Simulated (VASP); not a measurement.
Input of a VASP 6.6.1 run:

INCAR

```
ALGO = Normal
EDIFF = 1E-6
ENCUT = 520
GGA = PE
ISIF = 2
ISMEAR = 0
LASPH = T
LCHARG = F
LREAL = Auto
LWAVE = F
NBANDS = 106
NELM = 80
PREC = Accurate
SIGMA = 0.05
```

KPOINTS

```
k-points
0
Gamma
  1 1 10
```

File POSCAR:

```
ZnAu
1.0
   18.6000000000      0.0000000000      0.0000000000
    0.0000000000     18.9000000000      0.0000000000
    0.0000000000      0.0000000000      3.1866968921
Zn Au
8 8
Direct
    0.2430083152      0.5000000000      0.5000000000
    0.4143361051      0.3313916988      0.5000000000
    0.4143361051      0.5000000000      0.5000000000
    0.4143361051      0.6686083012      0.5000000000
    0.5856638949      0.3313916988      0.5000000000
    0.5856638949      0.5000000000      0.5000000000
    0.5856638949      0.6686083012      0.5000000000
    0.7569916848      0.5000000000      0.5000000000
    0.3286722101      0.4156958494      0.0000000000
    0.3286722101      0.5843041506      0.0000000000
    0.5000000000      0.2470875482      0.0000000000
    0.5000000000      0.4156958494      0.0000000000
    0.5000000000      0.5843041506      0.0000000000
    0.5000000000      0.7529124518      0.0000000000
    0.6713277899      0.4156958494      0.0000000000
    0.6713277899      0.5843041506      0.0000000000
```

Potentials or basis: VASP PAW PBE potentials, release 64 (Zn, Au).

Launch:

```sh
$ cat potpaw_PBE.64/Zn/POTCAR potpaw_PBE.64/Au/POTCAR > POTCAR
$ mpirun -np 1 vasp_std > vasp.out
```

(1) What does it give for the largest force?

(2) Estimate the band gap on the k mesh.

Answers

(1) 0.650 eV/Å.

(2) zero (bands 92 and 93 overlap by 1.06 eV).

Caveat: spin-orbit coupling is left out, which moves the levels of the heavy elements.

Time and hardware: the PBE single point behind this (16 atoms in its input) took 14 min (wall time) on one MPI rank of Intel Xeon 6975P-C (Granite Rapids). The host was shared with other jobs.
